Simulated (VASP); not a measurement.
# CdInS2 (P-3m1) in VASP: notebook, part 2 of 3

VASP 6.6.1. The steps go on from the part before.

## Step 4: Relaxation of cell and atoms, PBE, target pressure -2 GPa, at which the enthalpy is minimised

This run uses another cell than the first one, of 22.08 Å³/atom.

INCAR

```
ALGO = Normal
EDIFF = 1E-6
EDIFFG = -0.01
ENCUT = 600
GGA = PE
IBRION = 2
ISIF = 3
ISMEAR = -1
LASPH = True
LCHARG = False
LREAL = False
LWAVE = False
NELM = 60
NSW = 80
PREC = Accurate
PSTRESS = -20.0
SIGMA = 0.15
```

KPOINTS

```
k-points
0
Gamma
  6 6 3
```

POSCAR

```
CdInS2
1.0
    3.8694960000      0.0000000000      0.0000000000
   -1.9347480000      3.3510820000      0.0000000000
    0.0000000000      0.0000000000      6.8105290000
Cd In S
1 1 2
Direct
    0.0000000000      0.0000000000      0.0000000000
    0.0000000000      0.0000000000      0.5000000000
    0.6666666667      0.3333333333      0.7550490000
    0.3333333333      0.6666666667      0.2449510000
```

Potentials or basis: VASP PAW PBE potentials, release 64 (Cd, In_d, S).

The run is started by

```sh
> cat potpaw_PBE.64/Cd/POTCAR potpaw_PBE.64/In_d/POTCAR potpaw_PBE.64/S/POTCAR > POTCAR
> mpirun -np 1 vasp_std > vasp.out
```

OUTCAR:

```text
EDIFF = 1E-6
   EDIFFG = -0.01
   ENCUT = 600
   GGA = PE
   IBRION = 2
   ISIF = 3
   ISMEAR = -1
   LASPH = True
   LREAL = False
   NELM = 60
   NSW = 80
   PREC = Accurate
   PSTRESS = -20.0

 ion  position               nearest neighbor table
   1  0.000  0.000  0.000-   3 2.79   4 2.79   3 2.79   4 2.79   3 2.79   4 2.79   2 3.41   2 3.41

   2  0.000  0.000  0.500-   3 2.83   4 2.83   3 2.83   4 2.83   3 2.83   4 2.83   1 3.41   1 3.41

   3  0.667  0.333  0.755-   1 2.79   1 2.79   1 2.79   2 2.83   2 2.83   2 2.83
   4  0.333  0.667  0.245-   1 2.79   1 2.79   1 2.79   2 2.83   2 2.83   2 2.83

  LATTYP: Found a hexagonal cell.
 ALAT       =     3.8694960000
 C/A-ratio  =     1.7600558316

  Lattice vectors:

 A1 = (   3.8694960000,   0.0000000000,   0.0000000000)
 A2 = (  -1.9347480000,   3.3510820000,   0.0000000000)
 A3 = (   0.0000000000,   0.0000000000,   6.8105290000)

Analysis of symmetry for initial positions (statically):
=====================================================================
 Subroutine PRICEL returns:
 Original cell was already a primitive cell.

 Routine SETGRP: Setting up the symmetry group for a
 hexagonal supercell.

 Subroutine GETGRP returns: Found 12 space group operations
 (whereof 12 operations were pure point group operations)
 out of a pool of 24 trial point group operations.

The static configuration has the point symmetry D_3d.

Analysis of symmetry for dynamics (positions and initial velocities):
[... 140 lines left out ...]
  energy-cutoff  :      600.00
  volume of cell :       88.31
 maximum number of plane-waves:      2965
 NGX is ok and might be reduce to    32

--------------------------------------- Ionic step        1  -------------------------------------------

 number of electron      36.9999999 magnetization

 Free energy of the ion-electron system (eV)
  ---------------------------------------------------
  ext. energy  EPLUGINS =         0.00000000
  ---------------------------------------------------
  free energy    TOTEN  =       -13.13216861 eV

  energy without entropy =      -13.04260438  energy(sigma->0) =      -13.08738650

 E-fermi :   5.2282     XC(G=0): -10.0686

 val. band max:        5.2069327171   @ k =   0.5000   0.0000   0.0000
 cond. band min:       5.2287054391   @ k =  -0.1667   0.5000   0.3333
 fundamental gap:      0.0217727220
 Fermi energy:         5.2282447715

 k-point     1 :       0.0000    0.0000    0.0000
  band No.  band energies     occupation
      1      -9.4405      2.00000
      2      -9.4368      2.00000
      3      -9.4368      2.00000
      4      -9.3689      2.00000
      5      -9.3689      2.00000
      6      -8.6913      2.00000
[... 653 lines left out ...]
--------------------------------------- Ionic step        7  -------------------------------------------

 number of electron      37.0000005 magnetization

 Free energy of the ion-electron system (eV)
  ---------------------------------------------------
  ext. energy  EPLUGINS =         0.00000000
  ---------------------------------------------------
  free energy    TOTEN  =       -13.11207114 eV

  energy without entropy =      -13.01987533  energy(sigma->0) =      -13.06597324

 E-fermi :   4.6717     XC(G=0):  -9.8634

 val. band max:        4.6687524043   @ k =   0.5000   0.0000   0.0000
 cond. band min:       4.6959453508   @ k =  -0.1667   0.5000   0.3333
 fundamental gap:      0.0271929464
 Fermi energy:         4.6717068824

 k-point     1 :       0.0000    0.0000    0.0000
  band No.  band energies     occupation
      1      -9.8464      2.00000
      2      -9.8422      2.00000
      3      -9.8422      2.00000
      4      -9.7863      2.00000
      5      -9.7863      2.00000
      6      -8.8568      2.00000
[... 449 lines left out ...]
  energy  without entropy=      -13.0198753347  energy(sigma->0) =      -13.06597324

  enthalpy is  TOTEN    =       -14.2622035857 eV   P V=       -1.1501324420

 reached required accuracy - stopping structural energy minimisation
```

OSZICAR:

```text
N       E                     dE             d eps       ncg     rms          rms(c)
DAV:   1     0.344737069183E+03    0.34474E+03   -0.19567E+04   748   0.201E+03
DAV:   2     0.231039878396E+02   -0.32163E+03   -0.31482E+03   754   0.479E+02
DAV:   3    -0.127363317696E+02   -0.35840E+02   -0.35279E+02  1000   0.149E+02
[... 56 lines left out ...]
DAV:   2    -0.131121963154E+02   -0.34297E-03   -0.59173E-03  1048   0.584E-01    0.741E-02
DAV:   3    -0.131121074605E+02    0.88855E-04   -0.12701E-04   870   0.109E-01    0.498E-02
DAV:   4    -0.131120745478E+02    0.32913E-04   -0.63511E-05  1016   0.824E-02    0.153E-02
DAV:   5    -0.131120711472E+02    0.34007E-05   -0.11416E-05  1062   0.385E-02    0.100E-02
DAV:   6    -0.131120711438E+02    0.33860E-08   -0.61986E-07   470   0.849E-03
   7 F= -.14262204E+02 E0= -.14216106E+02  d E =-.861067E-03
```

CONTCAR:

```text
CdInS2
   1.00000000000000
     3.9365410960770375   -0.0000000000000000    0.0000000000000000
    -1.9682705480385188    3.4091447284667442   -0.0000000000000000
     0.0000000000000000   -0.0000000000000001    6.8654374095982948
  Cd              In              S
     1     1     2
Direct
     1.0000000000000000    0.0000000000000000    0.0000000000000000
     1.0000000000000000    0.0000000000000000    0.5000000000000000
     0.6666666667000030    0.3333333332999970    0.7595011166366858
     0.3333333332999970    0.6666666667000030    0.2404988833633141

  0.00000000E+00  0.00000000E+00  0.00000000E+00
  0.00000000E+00  0.00000000E+00  0.00000000E+00
  0.00000000E+00  0.00000000E+00  0.00000000E+00
  0.00000000E+00  0.00000000E+00  0.00000000E+00
```

Wall time 98 s (1 thread of AMD EPYC 9R45 (Zen 5), shared host); peak memory 0.23 GiB.

Results:

```yaml
Free_energy: -13.1121 eV
Relaxed_volume: 23.03 Å³/atom
Relaxed_cell: a = 3.937 Å, b = 3.937 Å, c = 6.865 Å, α = 90.00°, β = 90.00°, γ = 120.00°
Space_group_after_relaxing_to_0.1_Å: P-3m1 (No. 164)
Energy_change_on_relaxing_the_run_minimises_the_enthalpy: +5.0 meV/atom
Ionic_steps: 7
Pressure_after_relaxing: -2.0 GPa
Largest_force_after_relaxing: 0.003 eV/Å
Band_gap_on_the_k_mesh: zero (an odd number of electrons rules out a gap without spin polarisation)
```

Forces in eV/Å, atoms in the order of the input:
```
Cd   0.000  0.000  0.000
In   0.000  0.000  0.000
S    0.000  0.000  0.003
S    0.000  0.000 -0.003
```

The path:
| step | energy change (eV) | largest force (eV/Å) | pressure (GPa) | volume (Å³) |
| --- | --- | --- | --- | --- |
| 1 | 0.0000 | 0.0879 | 0.23 | 88.31 |
| 2 | 0.0259 | 0.0942 | -2.27 | 92.30 |
| 3 | 0.0202 | 0.0933 | -2.02 | 91.86 |
| 4 | 0.0196 | 0.0804 | -2.01 | 91.92 |
| 5 | 0.0200 | 0.0506 | -2.00 | 92.06 |
| 6 | 0.0199 | 0.0275 | -2.01 | 92.10 |
| 7 | 0.0201 | 0.0035 | -2.03 | 92.14 |

Final structure:
```
CELL_PARAMETERS angstrom
3.93654 0.00000 0.00000
-1.96827 3.40914 0.00000
0.00000 0.00000 6.86544
ATOMIC_POSITIONS crystal
Cd 0.00000 0.00000 0.00000
In 0.00000 0.00000 0.50000
S 0.66667 0.33333 0.75950
S 0.33333 0.66667 0.24050
```

Caveat: the cell is relaxed towards a set pressure, so the run minimises the enthalpy, not the energy; spin-orbit coupling is left out, which moves the levels of the heavy elements; an odd number of electrons without spin polarisation forces a metal; a magnetic or distorted state may lie lower.

(Part 2 of 3 ends here.)

The gap in the log of VASP goes by the Fermi energy; the results here count the filled bands.